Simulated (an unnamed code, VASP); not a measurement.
**One calculation of Ta3GeMo, two programs**

```xyz
10
Lattice="3.3717 0.0000 0.0000 0.0000 3.3717 0.0000 0.0000 0.0000 14.9946" Properties=species:S:1:pos:R:3 pbc="T T T"
Ta    1.6858    1.6858    7.4973
Ta    1.6858    1.6858   10.5277
Ta    1.6858    1.6858    4.4669
Ta    0.0000    0.0000    0.0000
Ta    1.6858    1.6858   13.4129
Ta    1.6858    1.6858    1.5817
Ge    0.0000    0.0000    2.9836
Ge    0.0000    0.0000   12.0110
Mo    0.0000    0.0000    5.9071
Mo    0.0000    0.0000    9.0875
```

Alike in both runs: functional PBE; k mesh 10 × 10 × 2; occupations gaussian, width 0.1 eV; no spin polarisation.

The unnamed code relaxed the structure, and its values are those at the end. VASP's run is a single point on that final structure, the one shown.

|  | VASP | unnamed code |
| --- | --- | --- |
| version | VASP 6.6.1 | unnamed code |
| potentials or method | VASP PAW PBE potentials, release 64 (Ta_pv, Ge_d, Mo_sv) | scalar-relativistic, plane waves, PAW |
| plane-wave cutoff (eV) | 520 | 420 |
| valence electrons in the cell | 122 | 134 |

The unnamed code gave:

- gap on the k mesh at the Fermi level (eV): none
- pressure (GPa): 0.0
- rms of the force components (eV/Å): 0.003

Q: What did VASP give for the same quantities?

A: gap on the k mesh at the Fermi level (eV): none; pressure (GPa): 0.2; rms of the force components (eV/Å): 0.005.

A gap of «none» marks a metal or a gap that the smearing closes. The functional is the same, so the differences come from potentials, cutoffs and numerics. VASP's potentials hold 122 valence electrons a cell and the unnamed code's 134, so a difference there can come from the potentials and not from the codes.

Neither program's run includes spin-orbit coupling.

Cost of the runs:

- unnamed code: 165 s of wall time on 1 thread of an Intel Xeon at 2.7 GHz, started by `dft run input.yaml --threads 1 --pin off --max-ram 2560MiB --backend cpu --events-out ev --progress --plain --runs-dir out`.

Each time is that of a single run on a shared host, so it is rough. The unnamed code's time covers its whole relaxation, of 5 steps. The unnamed code was a development build.
